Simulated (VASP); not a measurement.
# TiSi18N24 (a cell with a defect) in VASP: a series of runs

The runs below take TiSi18N24 (a cell with a defect) through single point, with PBE.

Program: VASP 6.6.1. These are calculated values, not measurements. Logs are shortened: lines on timing, memory, paths and dates and some standing lists are left out, and cuts for length are marked.

### 1 The cell of the first run

The cell holds a defect, 43 atoms: a = 7.663 Å, b = 7.663 Å, c = 8.778 Å, α = 90.00°, β = 90.00°, γ = 120.00°.

### 2 Single point, PBE

INCAR reads:

```
SYSTEM = TiSi18N24
PREC = Accurate
ENCUT = 520
EDIFF = 1E-6
ISMEAR = -1
SIGMA = 0.01
LREAL = Auto
LASPH = .TRUE.
NELM = 120
ALGO = Normal
ISIF = 2
LWAVE = .FALSE.
LCHARG = .TRUE.
GGA = PE
LELF = .TRUE.
LVHAR = .TRUE.
NBANDS = 129
GGA_COMPAT = .FALSE.
ISYM = -1
```

KPOINTS reads:

```
explicit points
1
Reciprocal
  0.25000000   0.25000000   0.25000000 1
```

POSCAR reads:

```
TiSi18N24
1.0
    7.6633883300      0.0000000000      0.0000000000
   -3.8316941700      6.6366889800      0.0000000000
    0.0000000000      0.0000000000      8.7784169900
Si N Ti
18 24 1
Direct
    0.2302318048      0.8245124966      0.2486305905
    0.4056583900      0.2326850037      0.0827554673
    0.8233250942      0.5912995188      0.0836973227
    0.1758567122      0.4090170578      0.2487791367
    0.5932510797      0.7676782829      0.2494070403
    0.7684699588      0.1737202095      0.0834299625
    0.2321459522      0.8196997051      0.5857233720
    0.3989484421      0.2279320313      0.4152764677
    0.8244414341      0.5889608526      0.4158945746
    0.1605924432      0.3885115014      0.5893808651
    0.5892896159      0.7602968913      0.5866642022
    0.7670964311      0.1706845090      0.4155000844
    0.2297043499      0.8255788416      0.9183065704
    0.4062325186      0.2288733139      0.7535502138
    0.8222026227      0.5878224837      0.7532471979
    0.1758555330      0.4116224232      0.9196496372
    0.5930136932      0.7665685427      0.9182543970
    0.7693998003      0.1732882170      0.7534157932
    0.3343312571      0.6686353712      0.2498696522
    0.6653312281      0.3310210870      0.0828869261
    0.9681641536      0.6660194584      0.2491404774
    0.2954180318      0.9708306385      0.0839420138
    0.6691566243      0.6984411977      0.0845521466
    0.3341243286      0.3060827479      0.2475077229
    0.0306709472      0.3310489623      0.0844165868
    0.6985085924      0.0278846878      0.2488449800
    0.3287757769      0.6564958842      0.5841770795
    0.6623186898      0.3280158233      0.4165641714
    0.9656781474      0.6714188375      0.5856538834
    0.2913512295      0.9640935441      0.4178982388
    0.6760146849      0.7051364037      0.4174849525
    0.3286649099      0.2927367857      0.5871342186
    0.0294169100      0.3316115923      0.4136983928
    0.7127637633      0.0275952362      0.5857234859
    0.3347230609      0.6704013121      0.9193765811
    0.6641474928      0.3279278276      0.7511356555
    0.9671906031      0.6704546519      0.9184294855
    0.2968882033      0.9670846441      0.7519489001
    0.6621836887      0.6895129505      0.7537742861
    0.3282333785      0.3005667444      0.9167811246
    0.0266415584      0.3489826037      0.7596826407
    0.7032202625      0.0279701219      0.9180182497
    0.0172506597      0.0078426155      0.5212666481
```

Potentials or basis: VASP PAW PBE potentials, release 64 (Si, N, Ti_sv).

Launch:

```sh
cat potpaw_PBE.64/Si/POTCAR potpaw_PBE.64/N/POTCAR potpaw_PBE.64/Ti_sv/POTCAR > POTCAR
mpirun -np 1 vasp_std > vasp.out
```

OUTCAR:

```text
SYSTEM = TiSi18N24
   PREC = Accurate
   ENCUT = 520
   EDIFF = 1E-6
   ISMEAR = -1
   LREAL = Auto
   LASPH = .TRUE.
   NELM = 120
   ISIF = 2
   GGA = PE
   ISYM = -1

 ion  position               nearest neighbor table
   1  0.230  0.825  0.249-  19 1.74  22 1.74  21 1.75  30 1.75  13 2.90   7 2.96   4 3.00   5 3.02
                             8 3.06   3 3.07   9 3.08   2 3.08
   2  0.406  0.233  0.083-  24 1.74  20 1.74  22 1.75  40 1.75  14 2.89   8 2.92   3 3.00   6 3.03
                            13 3.07   4 3.07  16 3.07   1 3.08
   3  0.823  0.591  0.084-  37 1.74  20 1.74  21 1.74  23 1.74  15 2.90   9 2.92   2 3.00   6 3.01
                            17 3.07   5 3.07  13 3.07   1 3.07
   4  0.176  0.409  0.249-  25 1.74  19 1.74  33 1.74  24 1.75  16 2.89  10 2.99   1 3.00   5 3.00
                             8 3.06   2 3.07   6 3.08  12 3.09
   5  0.593  0.768  0.249-  19 1.73  26 1.74  23 1.74  31 1.76  17 2.91  11 2.96   4 3.00   1 3.02
                            12 3.05   6 3.07   3 3.07   9 3.09
   6  0.768  0.174  0.083-  20 1.74  26 1.75  42 1.75  25 1.75  18 2.90  12 2.92   3 3.01   2 3.03
                             5 3.07  16 3.07  17 3.07   4 3.08
   7  0.232  0.820  0.586-  27 1.74  38 1.76  30 1.76  29 1.77  43 2.74  13 2.92   1 2.96  11 2.99
                            10 3.07   9 3.10  14 3.10  15 3.10   8 3.11
   8  0.399  0.228  0.415-  24 1.75  32 1.76  30 1.76  28 1.76  43 2.71   2 2.92  14 2.97   9 3.04
                             4 3.06   1 3.06  12 3.06  10 3.07   7 3.11
   9  0.824  0.589  0.416-  21 1.75  28 1.75  31 1.76  29 1.76   3 2.92  43 2.93  15 2.96  12 3.01
[... 41 lines left out ...]
  41  0.027  0.349  0.760-  16 1.72  18 1.75  10 1.75
  42  0.703  0.028  0.918-  18 1.74  17 1.74   6 1.75
  43  0.017  0.008  0.521-  10 2.62   8 2.71   7 2.74  11 2.91  12 2.91   9 2.93

IMPORTANT INFORMATION: All symmetrisations will be switched off!
NOSYMM: (Re-)initialisation of all symmetry stuff for point group C_1.

----------------------------------------------------------------------------------------

                                     Primitive cell

  volume of cell :     446.4661

  direct lattice vectors                    reciprocal lattice vectors
     7.663388330  0.000000000  0.000000000     0.130490582  0.075338772  0.000000000
    -3.831694170  6.636688980  0.000000000     0.000000000  0.150677545  0.000000000
     0.000000000  0.000000000  8.778416990     0.000000000  0.000000000  0.113915755

  length of vectors
     7.663388330  7.663388339  8.778416990     0.150677545  0.150677545  0.113915755

  position of ions in fractional coordinates (direct lattice)
     0.230231805  0.824512497  0.248630590
     0.405658390  0.232685004  0.082755467
     0.823325094  0.591299519  0.083697323
     0.175856712  0.409017058  0.248779137
     0.593251080  0.767678283  0.249407040
     0.768469959  0.173720209  0.083429962
[... 35 lines left out ...]
     0.703220262  0.027970122  0.918018250
[... 90 lines left out ...]
   EMIN   =  10.00;   EMAX   =-10.00  energy-range for DOS
   EFERMI =   0.00;   METHOD = LEGACY
   ISMEAR =    -1;   SIGMA  =   0.01  broadening in eV -4-tet -1-fermi 0-gaus
   EFERMI_NEDOS =   21; number of points for ismear=-14 and -15
   IALGO  =     38    algorithm
   IMIX   =      4    mixing-type and parameters
     AMIX     =   0.40;   BMIX     =  1.00
     AMIX_MAG =   1.60;   BMIX_MAG =  1.00
  volume/ion in A,a.u.               =      10.38        70.07
  Fermi-wavevector in a.u.,A,eV,Ry     =   1.260923  2.382800 21.632283  1.589928
  Thomas-Fermi vector in A             =   2.394409
   LORBIT       =      0    0 simple, 1 ext, 2 COOP (PROOUT), +10 PAW based schemes
   GGA     = PE    functional components
   LHFCALC =     F    Hartree Fock is set to
   AEXX    =    0.0000 exact exchange contribution
   IVDW    =     0    specifies the selected vdW correction
   LEPSILON=     F    determine dielectric tensor
   LRPA    =     F    only Hartree local field effects (RPA)
 non-spin polarized calculation
  energy-cutoff  :      520.00
  volume of cell :      446.47
 maximum number of plane-waves:     12026
 NGX is ok and might be reduce to    56
   NGX = 29   NGY = 29   NGZ = 33

 number of electron     204.0000001 magnetization

 Free energy of the ion-electron system (eV)
  ---------------------------------------------------
  ext. energy  EPLUGINS =         0.00000000
  ---------------------------------------------------
  free energy    TOTEN  =      -346.39919445 eV

  energy without entropy =     -346.39919444  energy(sigma->0) =     -346.39919445

 E-fermi :  10.6520     XC(G=0): -10.9828

 val. band max:       10.4736487472   @ k =   0.2500   0.2500   0.2500
 cond. band min:      10.8302847692   @ k =   0.2500   0.2500   0.2500
 fundamental gap:      0.3566360221
 Fermi energy:        10.6519655003

 k-point     1 :       0.2500    0.2500    0.2500
  band No.  band energies     occupation
      1     -46.0842      2.00000
      2     -22.6565      2.00000
      3     -22.4938      2.00000
      4     -22.3555      2.00000
      5     -10.6426      2.00000
      6     -10.1913      2.00000
[... 106 lines left out ...]
    113      12.5387      0.00000
    114      12.6492      0.00000
 [bands above 114 left out]

------------------------ aborting loop because EDIFF is reached ----------------------------------------

  FORCE on cell =-STRESS in cart. coord.  units (eV):
  Direction    XX          YY          ZZ          XY          YZ          ZX
  --------------------------------------------------------------------------------------
  -------------------------------------------------------------------------------------
  Total        0.7944774      0.2541641     15.0604651      1.9192832      0.1930336     -0.1527634
  in kB        2.8510422      0.9120870     54.0456147      6.8874925      0.6927156     -0.5482029
  external PRESSURE =      19.2695813 kB  Pullay stress =       0.0000000 kB

 VOLUME and BASIS-vectors are now :
 -----------------------------------------------------------------------------
  energy-cutoff  :      520.00
  volume of cell :      446.47
      direct lattice vectors                 reciprocal lattice vectors
     7.663388330  0.000000000  0.000000000     0.130490582  0.075338772  0.000000000
    -3.831694170  6.636688980  0.000000000     0.000000000  0.150677545  0.000000000
     0.000000000  0.000000000  8.778416990     0.000000000  0.000000000  0.113915755

 POSITION                                       TOTAL-FORCE (eV/Angst)
 -----------------------------------------------------------------------------------
     -1.39492      5.47203      2.18258         0.059524     -0.044807     -0.002856
      2.21714      1.54426      0.72646         0.027682     -0.016759      0.004409
      4.04378      3.92427      0.73473         0.003573     -0.029182      0.016956
     -0.21957      2.71452      2.18389         0.053397     -0.029095      0.021158
      1.60480      5.09484      2.18940        -0.026453      0.017139      0.019150
      5.22344      1.15293      0.73238        -0.024876      0.011096      0.029582
[... 35 lines left out ...]
      5.28188      0.18563      8.05875         0.064236     -0.002466      0.045623
      0.10215      0.05205      4.57590        -0.736451     -0.134543     -1.870528
 -----------------------------------------------------------------------------------
    total drift:                               -0.000691      0.003144     -0.000855

  FREE ENERGIE OF THE ION-ELECTRON SYSTEM (eV)
  ---------------------------------------------------
  free  energy   TOTEN  =      -346.3991944530 eV

  energy  without entropy=     -346.3991944394  energy(sigma->0) =     -346.39919445
```

Run time: 3.8 min. Hardware: 1 thread of Intel Xeon Platinum 8259CL at 2.50GHz (Skylake/Cascade Lake), shared host; peak memory 0.55 GiB.

What came out:

| Item | Value |
| --- | --- |
| Free energy | -346.3992 eV |
| Pressure | 1.9 GPa |
| Largest force | 2.015 eV/Å |

Forces in eV/Å, atoms in the order of the input:
```
Si   0.060 -0.045 -0.003
Si   0.028 -0.017  0.004
Si   0.004 -0.029  0.017
Si   0.053 -0.029  0.021
Si  -0.026  0.017  0.019
Si  -0.025  0.011  0.030
Si  -0.223  0.166  0.109
Si  -0.114  0.010  0.078
Si  -0.039  0.034  0.071
Si   0.197  0.264  0.008
Si   0.069  0.118  0.103
Si   0.066 -0.105  0.067
Si   0.077 -0.006  0.054
Si   0.078 -0.016  0.039
Si  -0.062 -0.013  0.034
Si   0.027 -0.031  0.032
Si  -0.032 -0.022  0.058
Si  -0.132  0.011  0.058
N    0.009 -0.044  0.033
N    0.005  0.012 -0.018
N    0.055 -0.052  0.034
N    0.001 -0.023  0.036
N    0.028 -0.017  0.047
N    0.020  0.014 -0.040
N   -0.010  0.002  0.033
N   -0.054  0.001 -0.030
N   -0.021  0.173  0.036
N    0.003  0.006  0.029
N   -0.050  0.094  0.047
N   -0.079 -0.013 -0.096
N    0.058  0.205 -0.004
N    0.035  0.092  0.209
N    0.330 -0.365  0.154
N   -0.175  0.037  0.133
N   -0.003 -0.057  0.056
N    0.040  0.050  0.046
N    0.026  0.015 -0.001
N    0.250  0.060  0.249
N    0.022  0.012  0.147
N   -0.027 -0.081  0.006
N    0.205 -0.304 -0.082
N    0.064 -0.002  0.046
Ti  -0.736 -0.135 -1.871
```

Levels at points of the mesh, in eV from the Fermi level:
| k point | band 100 | band 101 | band 102 | band 103 | band 104 | band 105 |
| --- | --- | --- | --- | --- | --- | --- |
| (0.25, 0.25, 0.25) | -4.03 | -0.48 | -0.18 | 0.18 | 1.05 | 1.12 |

### 3 Single point, PBE

INCAR reads:

```
  PREC = Accurate
  ENCUT = 520
  EDIFF = 1E-6
  ISMEAR = -1
  SIGMA = 0.01
  LREAL = Auto
  LASPH = T
  NELM = 120
  ALGO = Normal
  ISIF = 2
  LWAVE = F
  LCHARG = T
  GGA = PE
  LELF = T
  LVHAR = T
  NBANDS = 129
  NELECT = 202.0
  GGA_COMPAT = F
  ISYM = -1
```

KPOINTS is that of step 2.

POSCAR reads:

```
TiSi18N24
1.0
    7.6633883300      0.0000000000      0.0000000000
   -3.8316941700      6.6366889800      0.0000000000
    0.0000000000      0.0000000000      8.7784169900
Si N Ti
18 24 1
Direct
    0.2275387125      0.8247361021      0.2490682548
    0.4066608372      0.2316090154      0.0851167131
    0.8212523853      0.5901151933      0.0845686644
    0.1752784356      0.4065819580      0.2487045218
    0.5895410269      0.7651554887      0.2487834655
    0.7670565905      0.1724322178      0.0850220491
    0.2333919342      0.8269918956      0.5812304207
    0.4088301922      0.2338455222      0.4141107678
    0.8215208782      0.5898533157      0.4143416751
    0.1754570118      0.4151550582      0.5811372376
    0.5902905889      0.7623176278      0.5806185792
    0.7686952557      0.1727160943      0.4144489837
    0.2268218725      0.8243291220      0.9190143290
    0.4098404785      0.2374896586      0.7545296615
    0.8238351637      0.5887405620      0.7525124413
    0.1760460889      0.4070900427      0.9197474908
    0.5910257327      0.7671879781      0.9185434013
    0.7652223717      0.1719221744      0.7533023332
    0.3302831128      0.6671831411      0.2519837008
    0.6652899831      0.3301394727      0.0845205919
    0.9659620146      0.6663723452      0.2505676140
    0.2944940927      0.9697709233      0.0832487225
    0.6669123700      0.6976082522      0.0828390814
    0.3330394315      0.3035094768      0.2505786638
    0.0298043024      0.3278972401      0.0833567146
    0.6987735184      0.0268400403      0.2511001702
    0.3342815384      0.6713031172      0.5853926745
    0.6665526013      0.3297633815      0.4213742642
    0.9676877344      0.6802690338      0.5835671746
    0.2921718370      0.9713578592      0.4171426356
    0.6621219150      0.6911640750      0.4158445656
    0.3201514435      0.2925877657      0.5846924344
    0.0313575733      0.3264222576      0.4171435470
    0.7187928455      0.0279092482      0.5842924762
    0.3312433631      0.6679842936      0.9128287035
    0.6660909792      0.3302609188      0.7479915807
    0.9660266030      0.6638233332      0.9171765262
    0.2790820792      0.9717603190      0.7483205694
    0.6795181250      0.7086062062      0.7481826174
    0.3362789930      0.3071921867      0.9186366983
    0.0316323045      0.3153885931      0.7483166962
    0.6972488597      0.0280564602      0.9170624965
    0.0141888450      0.0158500723      0.6401746473
```

Potentials or basis: VASP PAW PBE potentials, release 64 (Si, N, Ti_sv).

Launch:

```sh
cat potpaw_PBE.64/Si/POTCAR potpaw_PBE.64/N/POTCAR potpaw_PBE.64/Ti_sv/POTCAR > POTCAR
mpirun -np 1 vasp_std > vasp.out
```

Run time: 5.9 min. Hardware: 1 thread of Intel Xeon Platinum 8259CL at 2.50GHz (Skylake/Cascade Lake), shared host; peak memory 0.56 GiB.

The run converged. Its results:

| Quantity | Value |
| --- | --- |
| Free energy | -366.1702 eV |
| Largest force | 1.119 eV/Å |

Forces in eV/Å, atoms in the order of the input:
```
Si   0.045  0.002 -0.019
Si  -0.006 -0.010  0.002
Si   0.006  0.008 -0.004
Si  -0.015  0.014 -0.008
Si   0.002  0.021 -0.029
Si   0.002  0.017 -0.008
Si   0.029  0.019 -0.076
Si  -0.022 -0.065  0.026
Si  -0.007  0.006 -0.024
Si   0.084 -0.100 -0.068
Si  -0.015  0.047 -0.052
Si  -0.017  0.047 -0.016
Si   0.031 -0.008 -0.010
Si   0.024  0.009 -0.056
Si   0.021  0.025 -0.012
Si   0.004  0.015 -0.027
Si  -0.001  0.029 -0.011
Si  -0.026  0.008 -0.038
N    0.030 -0.005 -0.057
N   -0.006  0.012 -0.009
N    0.004  0.038 -0.017
N    0.016  0.010 -0.027
N    0.013  0.006 -0.029
N   -0.033 -0.034  0.004
N   -0.005  0.010 -0.031
N    0.031  0.016 -0.024
N    0.007 -0.053  0.002
N   -0.026  0.034 -0.006
N   -0.033  0.118 -0.006
N    0.193 -0.017 -0.098
N    0.020  0.051 -0.039
N   -0.002 -0.086  0.013
N   -0.112  0.151 -0.083
N   -0.108  0.033 -0.033
N    0.023 -0.006 -0.027
N    0.005  0.043 -0.002
N    0.016  0.010 -0.005
N   -0.001 -0.010  0.007
N    0.068  0.150 -0.025
N   -0.018 -0.033 -0.033
N    0.004 -0.035 -0.011
N   -0.004  0.013 -0.010
Ti  -0.220 -0.500  0.976
```

Levels at points of the mesh, in eV from the Fermi level:
```tsv
k point	band 98	band 99	band 100	band 101	band 102	band 103	band 104	band 105
(0.25, 0.25, 0.25)	-2.60	-2.52	-2.41	-0.01	0.01	0.31	1.42	1.60
```

Caveat: the cell carries a net charge on a neutralising background, which shifts energy and pressure; the cell is charged against a uniform background, so pressure and absolute levels hang on convention.

[end of part 1 of 2]
